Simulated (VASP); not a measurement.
# Si18N23 (a cell with a defect) in VASP: single point with PBEsol

Aim: the single point of Si18N23 (a cell with a defect) with PBEsol.

Everything below comes from runs of VASP 6.6.1. Logs are shortened: lines on timing, memory, paths and dates and some standing lists are left out, and cuts for length are marked.

### Step 1. The cell of the first run

The cell holds a defect, 41 atoms: a = 7.625 Å, b = 7.625 Å, c = 8.731 Å, α = 90.00°, β = 90.00°, γ = 120.00°.

### Step 2. Single point, PBEsol

INCAR

```
PREC = Accurate
ENCUT = 520
EDIFF = 1E-6
ISMEAR = -1
SIGMA = 0.05
LREAL = Auto
LASPH = True
NELM = 120
ALGO = Normal
ISIF = 2
LWAVE = False
LCHARG = False
GGA = PS
NBANDS = 120
NELECT = 184.0
ISYM = 0
GGA_COMPAT = False
```

KPOINTS

```
Automatic mesh
0
Gamma
  1 1 1
  0.25 0.25 0.25
```

POSCAR

```
Si18N23
1.0
    7.6247150000      0.0000000000      0.0000000000
   -3.8123570000      6.6031970000      0.0000000000
    0.0000000000      0.0000000000      8.7312990000
Si N
18 23
Direct
    0.1694600000      0.7647100000      0.0833400000
    0.2033400000      0.7742700000      0.3806800000
    0.2031500000      0.7741300000      0.7860000000
    0.2330300000      0.4098200000      0.0833900000
    0.2354500000      0.4058800000      0.4136500000
    0.2354900000      0.4059500000      0.7531000000
    0.5976100000      0.8292500000      0.0833200000
    0.6073600000      0.8379100000      0.4165100000
    0.6071800000      0.8379100000      0.7501900000
    0.8301500000      0.2365900000      0.2495200000
    0.8329500000      0.2378000000      0.5833200000
    0.8301200000      0.2365900000      0.9171100000
    0.7602800000      0.5892300000      0.2506700000
    0.6372300000      0.5310000000      0.5832900000
    0.7601400000      0.5892300000      0.9159100000
    0.4060200000      0.1771800000      0.2460300000
    0.4066800000      0.1524200000      0.5833400000
    0.4058500000      0.1770900000      0.9206200000
    0.3342000000      0.6716100000      0.0833700000
    0.3406300000      0.6680000000      0.4225300000
    0.3405500000      0.6680000000      0.7441200000
    0.6647000000      0.3309500000      0.2529400000
    0.6622300000      0.3236500000      0.5833700000
    0.6645800000      0.3308900000      0.9136700000
    0.3238100000      0.0274600000      0.0833200000
    0.3176600000      0.0238900000      0.4143600000
    0.3173100000      0.0237000000      0.7522700000
    0.9730700000      0.3048900000      0.0833600000
    0.9776400000      0.3069100000      0.4186600000
    0.9777000000      0.3070600000      0.7480800000
    0.6995300000      0.6700700000      0.0833300000
    0.6981200000      0.6699800000      0.7479700000
    0.6721300000      0.9737800000      0.2501700000
    0.6709100000      0.9769000000      0.5833400000
    0.6718700000      0.9738100000      0.9164500000
    0.0223100000      0.6895900000      0.2482000000
    0.6984400000      0.6700900000      0.4187200000
    0.0221500000      0.6897700000      0.9184800000
    0.3052700000      0.3355600000      0.2490900000
    0.3433400000      0.3560600000      0.5833000000
    0.3052600000      0.3356100000      0.9176400000
```

Potentials or basis: VASP PAW PBE potentials, release 64 (Si, N).

Started as:

```sh
$ cat potpaw_PBE.64/Si/POTCAR potpaw_PBE.64/N/POTCAR > POTCAR
$ mpirun -np 1 vasp_std > vasp.out
```

OUTCAR:

```text
PREC = Accurate
   ENCUT = 520
   EDIFF = 1E-6
   ISMEAR = -1
   LREAL = Auto
   LASPH = True
   NELM = 120
   ISIF = 2
   GGA = PS
   NELECT = 184.0
   ISYM = 0

 ion  position               nearest neighbor table
   1  0.169  0.765  0.083-  19 1.72  36 1.74  38 1.74  25 1.74   3 2.61   2 2.61   4 2.98   7 3.05
                            13 3.08  18 3.08  16 3.08  15 3.08
   2  0.203  0.774  0.381-  20 1.65  36 1.66  26 1.68   1 2.61   8 2.89  16 2.91   5 2.95  17 3.06

   3  0.203  0.774  0.786-  21 1.65  38 1.66  27 1.68   1 2.61   9 2.89  18 2.91   6 2.95  17 3.06

   4  0.233  0.410  0.083-  28 1.73  39 1.74  41 1.74  19 1.74   5 2.88   6 2.88   1 2.98   7 3.01
                            10 3.04  12 3.04  16 3.04  18 3.04
   5  0.235  0.406  0.414-  39 1.71  29 1.72  20 1.74  40 1.82   4 2.88   2 2.95   6 2.96  16 3.02
                            10 3.05  11 3.05   8 3.09  14 3.09
   6  0.235  0.406  0.753-  41 1.71  30 1.72  21 1.74  40 1.83   4 2.88   3 2.95   5 2.96  18 3.02
                            12 3.05  11 3.05   9 3.09  14 3.09
   7  0.598  0.829  0.083-  31 1.74  33 1.74  35 1.74  19 1.75   9 2.91   8 2.91   4 3.01  15 3.05
                            13 3.05   1 3.05  10 3.06  12 3.06
   8  0.607  0.838  0.417-  33 1.71  34 1.72  37 1.73  20 1.78  14 2.86   2 2.89   7 2.91   9 2.91
                            10 3.01  11 3.02  13 3.04   5 3.09
   9  0.607  0.838  0.750-  35 1.71  34 1.72  32 1.73  21 1.78  14 2.86   3 2.89   7 2.91   8 2.91
                            12 3.01  11 3.02  15 3.04   6 3.09
  10  0.830  0.237  0.250-  28 1.73  22 1.74  33 1.75  29 1.77  12 2.90  11 2.91  13 2.99   8 3.01
                            16 3.03   4 3.04   5 3.05   7 3.06
  11  0.833  0.238  0.583-  23 1.72  29 1.73  30 1.73  34 1.74  12 2.91  10 2.91  17 2.98   8 3.02
                             9 3.02   5 3.05   6 3.05
  12  0.830  0.237  0.917-  28 1.73  24 1.74  35 1.75  30 1.77  10 2.90  11 2.91  15 2.99   9 3.01
                            18 3.03   4 3.04   6 3.05   7 3.06
  13  0.760  0.589  0.251-  22 1.72  31 1.74  37 1.75  36 1.75  15 2.92  16 2.95  10 2.99  14 3.02
                             8 3.04   7 3.05   1 3.08
  14  0.637  0.531  0.583-  23 1.68  37 1.71  32 1.71  40 1.95  17 2.52   8 2.86   9 2.86  15 3.02
                            13 3.02   5 3.09   6 3.09
  15  0.760  0.589  0.916-  24 1.73  31 1.74  32 1.74  38 1.75  13 2.92  18 2.95  12 2.99  14 3.02
                             9 3.04   7 3.05   1 3.08
  16  0.406  0.177  0.246-  22 1.72  39 1.73  25 1.73  26 1.79  18 2.84   2 2.91  13 2.95  17 2.95
                             5 3.02  10 3.03   4 3.04   1 3.08
  17  0.407  0.152  0.583-  26 1.71  27 1.71  23 1.72  40 1.84  14 2.52  18 2.95  16 2.95  11 2.98
                             2 3.06   3 3.06
  18  0.406  0.177  0.921-  24 1.72  41 1.73  25 1.73  27 1.79  16 2.84   3 2.91  15 2.95  17 2.95
                             6 3.02  12 3.03   4 3.04   1 3.08
  19  0.334  0.672  0.083-   1 1.72   4 1.74   7 1.75
  20  0.341  0.668  0.423-   2 1.65   5 1.74   8 1.78
  21  0.341  0.668  0.744-   3 1.65   6 1.74   9 1.78
  22  0.665  0.331  0.253-  16 1.72  13 1.72  10 1.74
  23  0.662  0.324  0.583-  14 1.68  17 1.72  11 1.72
  24  0.665  0.331  0.914-  18 1.72  15 1.73  12 1.74
[... 13 lines left out ...]
  38  0.022  0.690  0.918-   3 1.66   1 1.74  15 1.75
  39  0.305  0.336  0.249-   5 1.71  16 1.73   4 1.74
  40  0.343  0.356  0.583-   5 1.82   6 1.83  17 1.84  14 1.95
  41  0.305  0.336  0.918-   6 1.71  18 1.73   4 1.74

IMPORTANT INFORMATION: All symmetrisations will be switched off!
NOSYMM: (Re-)initialisation of all symmetry stuff for point group C_1.

----------------------------------------------------------------------------------------

                                     Primitive cell

  volume of cell :     439.5990

  direct lattice vectors                    reciprocal lattice vectors
     7.624715000  0.000000000  0.000000000     0.131152443  0.075720887  0.000000000
    -3.812357000  6.603197000  0.000000000     0.000000000  0.151441794  0.000000000
     0.000000000  0.000000000  8.731299000     0.000000000  0.000000000  0.114530495

  length of vectors
     7.624715000  7.624714848  8.731299000     0.151441791  0.151441794  0.114530495

  position of ions in fractional coordinates (direct lattice)
     0.169460000  0.764710000  0.083340000
     0.203340000  0.774270000  0.380680000
     0.203150000  0.774130000  0.786000000
     0.233030000  0.409820000  0.083390000
     0.235450000  0.405880000  0.413650000
     0.235490000  0.405950000  0.753100000
[... 33 lines left out ...]
     0.343340000  0.356060000  0.583300000
     0.305260000  0.335610000  0.917640000

  ion indices of the primitive-cell ions
   primitive index   ion index
                 1           1
                 2           2
                 3           3
                 4           4
                 5           5
                 6           6
[... 33 lines left out ...]
                40          40
                41          41

----------------------------------------------------------------------------------------

 KPOINTS: Automatic mesh

Automatic generation of k-mesh.
 Grid dimensions read from file:
 generate k-points for:    1    1    1

 Generating k-lattice:

  Cartesian coordinates                     Fractional coordinates (reciprocal lattice)
     0.131152443  0.075720887  0.000000000     1.000000000 -0.000000000  0.000000000
     0.000000000  0.151441794  0.000000000     0.000000000  1.000000000  0.000000000
     0.000000000  0.000000000  0.114530495     0.000000000  0.000000000  1.000000000

  Length of vectors
     0.151441791  0.151441794  0.114530495

  Shift w.r.t. Gamma in fractional coordinates (k-lattice)
     0.250000000  0.250000000  0.250000000

 Subroutine IBZKPT returns following result:
 ===========================================

 Found      6 irreducible k-points:

 Following reciprocal coordinates:
            Coordinates               Weight
  0.250000  0.250000  0.250000      2.000000
 -0.250000  0.500000  0.250000      2.000000
  0.500000  0.250000  0.250000      2.000000
 -0.250000 -0.250000  0.250000      2.000000
  0.250000  0.500000  0.250000      2.000000
  0.500000 -0.250000  0.250000      2.000000
   k-points           NKPTS =      6   k-points in BZ     NKDIM =      6   number of bands    NBANDS=    120
   number of dos      NEDOS =    301   number of ions     NIONS =     41
   total plane-waves  NPLWV = 252000
   dimension x,y,z NGX =    60 NGY =   60 NGZ =   70
   dimension x,y,z NGXF=   120 NGYF=  120 NGZF=  140
   ions per type =              18  23
   NGX,Y,Z   is equivalent  to a cutoff of  13.08, 13.08, 13.33 a.u.
   NGXF,Y,Z  is equivalent  to a cutoff of  26.16, 26.16, 26.66 a.u.
 SYSTEM =  unknown system
   PREC   = accura    normal or accurate (medium, high low for compatibility)
   ISTART =      0    job   : 0-new  1-cont  2-samecut
   ICHARG =      2    charge: 1-file 2-atom 10-const
   ISPIN  =      1    spin polarized calculation?
   LNONCOLLINEAR =      F non collinear calculations
   LSORBIT =      F    spin-orbit coupling
   LASPH  =      T    aspherical Exc in radial PAW
   ENCUT  =  520.0 eV  38.22 Ry    6.18 a.u.  14.18 14.18 16.23*2*pi/ulx,y,z
   NELM   =    120;   NELMIN=  2; NELMDL= -5     # of ELM steps
   EDIFF  = 0.1E-05   stopping-criterion for ELM
   LREAL  =      T    real-space projection
   EDIFFG = 0.1E-04   stopping-criterion for IOM
   NSW    =      0    number of steps for IOM
   IBRION =     -1    ionic relax: 0-MD 1-quasi-New 2-CG
   NFREE  =      0    steps in history (QN), initial steepest desc. (CG)
   ISIF   =      2    stress and relaxation
   ISYM   =      0    0-nonsym 1-usesym 2-fastsym
   POTIM  = 0.5000    time-step for ionic-motion
   TEBEG  =    0.0;   TEEND  =   0.0 temperature during run
   PSTRESS=    0.0 pullay stress
   NELECT =     184.0000    total number of electrons
   NUPDOWN=      -1.0000    fix difference up-down
   EMIN   =  10.00;   EMAX   =-10.00  energy-range for DOS
   EFERMI =   0.00;   METHOD = LEGACY
   ISMEAR =    -1;   SIGMA  =   0.05  broadening in eV -4-tet -1-fermi 0-gaus
   EFERMI_NEDOS =   21; number of points for ismear=-14 and -15
   IALGO  =     38    algorithm
   IMIX   =      4    mixing-type and parameters
     AMIX     =   0.40;   BMIX     =  1.00
     AMIX_MAG =   1.60;   BMIX_MAG =  1.00
  volume/ion in A,a.u.               =      10.72        72.36
  Fermi-wavevector in a.u.,A,eV,Ry     =   1.224603  2.314163 20.403999  1.499652
  Thomas-Fermi vector in A             =   2.359671
   LORBIT       =      0    0 simple, 1 ext, 2 COOP (PROOUT), +10 PAW based schemes
   GGA     = PS    functional components
   LHFCALC =     F    Hartree Fock is set to
   AEXX    =    0.0000 exact exchange contribution
   IVDW    =     0    specifies the selected vdW correction
   LEPSILON=     F    determine dielectric tensor
   LRPA    =     F    only Hartree local field effects (RPA)
 non-spin polarized calculation
  energy-cutoff  :      520.00
  volume of cell :      439.60
 maximum number of plane-waves:     11845
 NGX is ok and might be reduce to    60
   NGX = 29   NGY = 29   NGZ = 33

 number of electron     184.0000001 magnetization

 Free energy of the ion-electron system (eV)
  ---------------------------------------------------
  ext. energy  EPLUGINS =         0.00000000
  ---------------------------------------------------
  free energy    TOTEN  =      -368.82317135 eV

  energy without entropy =     -368.82317100  energy(sigma->0) =     -368.82317118

 E-fermi :   6.8308     XC(G=0): -10.7420

 val. band max:        6.0302610624   @ k =   0.5000  -0.2500   0.2500
 cond. band min:       7.6102492436   @ k =  -0.2500  -0.2500   0.2500
 fundamental gap:      1.5799881812
 Fermi energy:         6.8307522304

 k-point     1 :       0.2500    0.2500    0.2500
  band No.  band energies     occupation
      1     -11.5788      2.00000
      2     -11.0091      2.00000
      3     -10.7414      2.00000
      4     -10.5887      2.00000
      5     -10.3361      2.00000
      6      -9.9994      2.00000
[... 96 lines left out ...]
    103      11.9288      0.00000
    104      12.0890      0.00000

 k-point     2 :      -0.2500    0.5000    0.2500
  band No.  band energies     occupation
      1     -11.4807      2.00000
      2     -11.1747      2.00000
      3     -10.7813      2.00000
      4     -10.5009      2.00000
      5     -10.3830      2.00000
      6      -9.9507      2.00000
[... 524 lines left out ...]
    103      12.0065      0.00000
    104      12.0439      0.00000
 [bands above 104 left out]

------------------------ aborting loop because EDIFF is reached ----------------------------------------

  FORCE on cell =-STRESS in cart. coord.  units (eV):
  Direction    XX          YY          ZZ          XY          YZ          ZX
  --------------------------------------------------------------------------------------
  -------------------------------------------------------------------------------------
  Total      -30.7570626    -19.6166056    -21.1367313     -2.8448122     -0.0383478     -0.0377621
  in kB     -112.0982179    -71.4953363    -77.0356371    -10.3682978     -0.1397638     -0.1376289
  external PRESSURE =     -86.8763971 kB  Pullay stress =       0.0000000 kB

 VOLUME and BASIS-vectors are now :
 -----------------------------------------------------------------------------
  energy-cutoff  :      520.00
  volume of cell :      439.60
      direct lattice vectors                 reciprocal lattice vectors
     7.624715000  0.000000000  0.000000000     0.131152443  0.075720887  0.000000000
    -3.812357000  6.603197000  0.000000000     0.000000000  0.151441794  0.000000000
     0.000000000  0.000000000  8.731299000     0.000000000  0.000000000  0.114530495

 POSITION                                       TOTAL-FORCE (eV/Angst)
 -----------------------------------------------------------------------------------
     -1.62326      5.04953      0.72767        -0.001043      0.107351     -0.006480
     -1.40138      5.11266      3.32383        -0.058576      0.089367      0.006402
     -1.40230      5.11173      6.86280        -0.064911      0.090343     -0.008942
      0.21441      2.70612      0.72810         0.115439      0.016287     -0.003391
      0.24788      2.68011      3.61170         0.097599      0.018788      0.002356
      0.24792      2.68057      6.57554         0.103046      0.014346     -0.016571
[... 33 lines left out ...]
      1.26044      2.35113      5.09297        -0.076388      0.011288      0.011005
      1.04806      2.21610      8.01219        -0.018306      0.013502      0.005950
 -----------------------------------------------------------------------------------
    total drift:                               -0.000538     -0.005140      0.002687

  FREE ENERGIE OF THE ION-ELECTRON SYSTEM (eV)
  ---------------------------------------------------
  free  energy   TOTEN  =      -368.8231713530 eV

  energy  without entropy=     -368.8231710028  energy(sigma->0) =     -368.82317118
```

It took 10 min on 1 thread of Intel Xeon 8481C, shared host; peak memory 0.63 GiB.

What came out:

- Free energy: -368.8232 eV
- Largest force: 0.151 eV/Å

Forces in eV/Å, atoms in the order of the input:
```
Si  -0.001  0.107 -0.006
Si  -0.059  0.089  0.006
Si  -0.065  0.090 -0.009
Si   0.115  0.016 -0.003
Si   0.098  0.019  0.002
Si   0.103  0.014 -0.017
Si  -0.046  0.031  0.001
Si  -0.069  0.056  0.000
Si  -0.060  0.053 -0.017
Si  -0.038 -0.144  0.028
Si  -0.027 -0.127  0.015
Si  -0.043 -0.136 -0.010
Si  -0.072  0.005  0.006
Si   0.033 -0.028  0.012
Si  -0.069 -0.011  0.007
Si  -0.006 -0.034 -0.009
Si   0.038 -0.068  0.008
Si   0.006 -0.029  0.000
N    0.032  0.026 -0.004
N    0.079 -0.003  0.014
N    0.074 -0.003 -0.012
N    0.050 -0.019  0.036
N   -0.010  0.013 -0.002
N    0.051 -0.013 -0.035
N   -0.050 -0.129  0.008
N   -0.026 -0.052  0.092
N   -0.019 -0.028 -0.100
N   -0.088 -0.020 -0.012
N   -0.096 -0.027  0.003
N   -0.105 -0.037 -0.023
N    0.020 -0.024 -0.002
N    0.055 -0.033 -0.013
N    0.020  0.133 -0.022
N    0.046  0.119  0.002
N    0.031  0.132  0.036
N    0.071  0.029 -0.095
N    0.051 -0.034 -0.001
N    0.090  0.024  0.104
N   -0.021  0.017 -0.004
N   -0.076  0.011  0.011
N   -0.018  0.014  0.006
```

Levels at points of the mesh, in eV from the Fermi level:
| k point | band 90 | band 91 | band 92 | band 93 | band 94 | band 95 |
| --- | --- | --- | --- | --- | --- | --- |
| (0.25, 0.25, 0.25) | -1.16 | -1.00 | -0.80 | 0.78 | 2.69 | 3.54 |

Caveat: the cell carries a net charge on a neutralising background, which shifts energy and pressure; the cell is charged against a uniform background, so pressure and absolute levels hang on convention; the PAW data sets were made with another functional, which shifts forces and pressure a little.
